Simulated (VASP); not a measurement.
# Ti2Cl3 (R-3c) in VASP: further runs, part 2 of 2

VASP 6.6.1.

## (3) Single point, PBE, collinear spin

This run uses another cell than the first one, of 21.74 Å³/atom.

Input file INCAR:

```
ALGO = Normal ; EDIFF = 1E-6
ENCUT = 500 ; GGA = PE
GGA_COMPAT = F ; ISIF = 2
ISMEAR = 0 ; ISPIN = 2
LASPH = T ; LCHARG = F
LMAXMIX = 4 ; LORBIT = 11
LREAL = F ; LWAVE = F
MAGMOM = 1 1 1 1 0 0 0 0 0 0 ; NBANDS = 60
NELM = 200 ; PREC = Accurate
SIGMA = 0.1
```

Input file KPOINTS:

```
k-points
0
Gamma
  3 3 3
```

Input file POSCAR:

```
Ti2Cl3
1.0
    3.2546000651      1.8790442237      5.9238608637
   -3.2546000651      1.8790442237      5.9238608637
    0.0000000000     -3.7580884475      5.9238608637
Ti Cl
4 6
Direct
    0.8521800000      0.8521800000      0.8521800000
    0.6478200000      0.6478200000      0.6478200000
    0.1478200000      0.1478200000      0.1478200000
    0.3521800000      0.3521800000      0.3521800000
    0.0562500000      0.4437500000      0.7500000000
    0.7500000000      0.0562500000      0.4437500000
    0.4437500000      0.7500000000      0.0562500000
    0.9437500000      0.5562500000      0.2500000000
    0.2500000000      0.9437500000      0.5562500000
    0.5562500000      0.2500000000      0.9437500000
```

Potentials or basis: VASP PAW PBE potentials, release 64 (Ti_sv, Cl).

The run is started by

```bash
> cat potpaw_PBE.64/Ti_sv/POTCAR potpaw_PBE.64/Cl/POTCAR > POTCAR
> mpirun -np 1 vasp_std > vasp.out
```

OUTCAR:

```text
EDIFF = 1E-6
   ENCUT = 500
   GGA = PE
   ISIF = 2
   ISMEAR = 0
   ISPIN = 2
   LASPH = T
   LORBIT = 11
   LREAL = F
   NELM = 200
   PREC = Accurate

 ion  position               nearest neighbor table
   1  0.852  0.852  0.852-  10 2.54   9 2.54   8 2.54   5 2.70   7 2.70   6 2.70
   2  0.648  0.648  0.648-   9 2.54  10 2.54   8 2.54   5 2.70   6 2.70   7 2.70
   3  0.148  0.148  0.148-   7 2.54   6 2.54   5 2.54   8 2.70  10 2.70   9 2.70
   4  0.352  0.352  0.352-   6 2.54   7 2.54   5 2.54   8 2.70   9 2.70  10 2.70
   5  0.056  0.444  0.750-   3 2.54   4 2.54   1 2.70   2 2.70
   6  0.750  0.056  0.444-   4 2.54   3 2.54   2 2.70   1 2.70
   7  0.444  0.750  0.056-   3 2.54   4 2.54   1 2.70   2 2.70
   8  0.944  0.556  0.250-   1 2.54   2 2.54   3 2.70   4 2.70
   9  0.250  0.944  0.556-   2 2.54   1 2.54   4 2.70   3 2.70
  10  0.556  0.250  0.944-   1 2.54   2 2.54   3 2.70   4 2.70

  LATTYP: Found a trigonal (rhomboedric) cell.
 ALAT       =     7.0153657289
 COS(alpha) =     0.5695481095

  Lattice vectors:

 A1 = (   3.2546000651,   1.8790442237,   5.9238608637)
[... 942 lines left out ...]
     3.254600065  1.879044224  5.923860864     0.153628707  0.088697575  0.056269609
    -3.254600065  1.879044224  5.923860864    -0.153628707  0.088697575  0.056269609
     0.000000000 -3.758088448  5.923860864     0.000000000 -0.177395151  0.056269609

 POSITION                                       TOTAL-FORCE (eV/Angst)
 -----------------------------------------------------------------------------------
      0.00000     -0.00000     15.14459         0.000000      0.000000     -0.732833
      0.00000     -0.00000     11.51279         0.000000     -0.000000      0.732833
      0.00000     -0.00000      2.62700         0.000000     -0.000000      0.732833
      0.00000     -0.00000      6.25880         0.000000      0.000000     -0.732833
     -1.26116     -1.87904      7.40483        -0.005203     -0.000000     -0.000000
      2.25788     -0.15267      7.40483         0.002601     -0.004506     -0.000000
     -0.99672      2.03172      7.40483         0.002601      0.004506     -0.000000
      1.26116      1.87904     10.36676         0.005203     -0.000000     -0.000000
     -2.25788      0.15267     10.36676        -0.002601      0.004506     -0.000000
      0.99672     -2.03172     10.36676        -0.002601     -0.004506     -0.000000
 -----------------------------------------------------------------------------------
    total drift:                                0.000000     -0.000000      0.000000

  FREE ENERGIE OF THE ION-ELECTRON SYSTEM (eV)
  ---------------------------------------------------
  free  energy   TOTEN  =       -51.3896233835 eV

  energy  without entropy=      -51.3264705229  energy(sigma->0) =      -51.35804695

 total charge

# of ion       s       p       d       tot
------------------------------------------
    1        2.090   6.023   2.128  10.241
    2        2.090   6.023   2.128  10.241
    3        2.090   6.023   2.128  10.241
    4        2.090   6.023   2.128  10.241
    5        1.588   3.549   0.000   5.137
    6        1.588   3.549   0.000   5.137
    7        1.588   3.549   0.000   5.137
    8        1.588   3.549   0.000   5.137
    9        1.588   3.549   0.000   5.137
   10        1.588   3.549   0.000   5.137
--------------------------------------------------
tot         17.889  45.386   8.511  71.786

 magnetization (x)

# of ion       s       p       d       tot
------------------------------------------
    1        0.019   0.014   1.867   1.899
    2        0.019   0.014   1.867   1.899
    3        0.019   0.014   1.867   1.899
    4        0.019   0.014   1.867   1.899
    5       -0.001  -0.025   0.000  -0.026
    6       -0.001  -0.025   0.000  -0.026
    7       -0.001  -0.025   0.000  -0.026
    8       -0.001  -0.025   0.000  -0.026
    9       -0.001  -0.025   0.000  -0.026
   10       -0.001  -0.025   0.000  -0.026
--------------------------------------------------
tot          0.069  -0.097   7.467   7.438
```

OSZICAR:

```text
N       E                     dE             d eps       ncg     rms          rms(c)
DAV:   1     0.116569383628E+04    0.11657E+04   -0.41869E+04  1488   0.153E+03
DAV:   2     0.135021861123E+03   -0.10307E+04   -0.98802E+03  1460   0.461E+02
DAV:   3    -0.358899814984E+02   -0.17091E+03   -0.16653E+03  1988   0.171E+02
[... 10 lines left out ...]
DAV:  14    -0.513895858679E+02   -0.26274E-03   -0.41679E-04  1796   0.882E-02    0.605E-02
DAV:  15    -0.513895998043E+02   -0.13936E-04   -0.77048E-05  1920   0.442E-02    0.414E-02
DAV:  16    -0.513896171172E+02   -0.17313E-04   -0.17338E-05  1784   0.220E-02    0.155E-02
DAV:  17    -0.513896219581E+02   -0.48409E-05   -0.17259E-05  1808   0.194E-02    0.734E-03
DAV:  18    -0.513896230344E+02   -0.10763E-05   -0.13507E-06  1212   0.659E-03    0.476E-03
DAV:  19    -0.513896233835E+02   -0.34908E-06   -0.45233E-07  1016   0.336E-03
   1 F= -.51389623E+02 E0= -.51358047E+02  d E =-.631529E-01  mag=     9.9998
```

Run time: 7.5 min. Hardware: 1 thread of Oxide Virtual Turin-like, shared host; peak memory 0.5 GiB.

What came out:

| Quantity | Value |
| --- | --- |
| Free energy | -51.3896 eV |
| Pressure | -1.0 GPa |
| Largest force | 0.733 eV/Å |
| Band gap on the k mesh | zero (filled and empty bands overlap) |
| Net moment | 10.00 μB per cell |
| Site moments | Ti +1.90; Cl -0.03 μB |
| Valence electrons inside the program's atomic spheres | Ti 10.24; Cl 5.14 |

Forces in eV/Å, atoms in the order of the input:
```
Ti   0.000  0.000 -0.733
Ti   0.000  0.000  0.733
Ti   0.000  0.000  0.733
Ti   0.000  0.000 -0.733
Cl  -0.005  0.000  0.000
Cl   0.003 -0.005  0.000
Cl   0.003  0.005  0.000
Cl   0.005  0.000  0.000
Cl  -0.003  0.005  0.000
Cl  -0.003 -0.005  0.000
```

Levels at points of the mesh, in eV from the Fermi level:
Spin up:
| k point | band 46 | band 47 | band 48 | band 49 | band 50 | band 51 | band 52 | band 53 | band 54 | band 55 |
| --- | --- | --- | --- | --- | --- | --- | --- | --- | --- | --- |
| (0.00, 0.00, 0.00) | -0.41 | -0.41 | -0.35 | -0.07 | -0.07 | 0.14 | 0.22 | 0.24 | 0.83 | 0.83 |
Spin down:
| k point | band 36 | band 37 | band 38 | band 39 | band 40 | band 41 | band 42 | band 43 | band 44 | band 45 |
| --- | --- | --- | --- | --- | --- | --- | --- | --- | --- | --- |
| (0.00, 0.00, 0.00) | -5.67 | -5.67 | -5.32 | -5.32 | -5.28 | 0.68 | 1.02 | 1.02 | 1.12 | 1.30 |

Caveat: the k points lie up to 0.39 Å⁻¹ apart; semilocal functionals often make such compounds metallic where correlation or magnetic order opens a gap, which also shifts bond lengths.
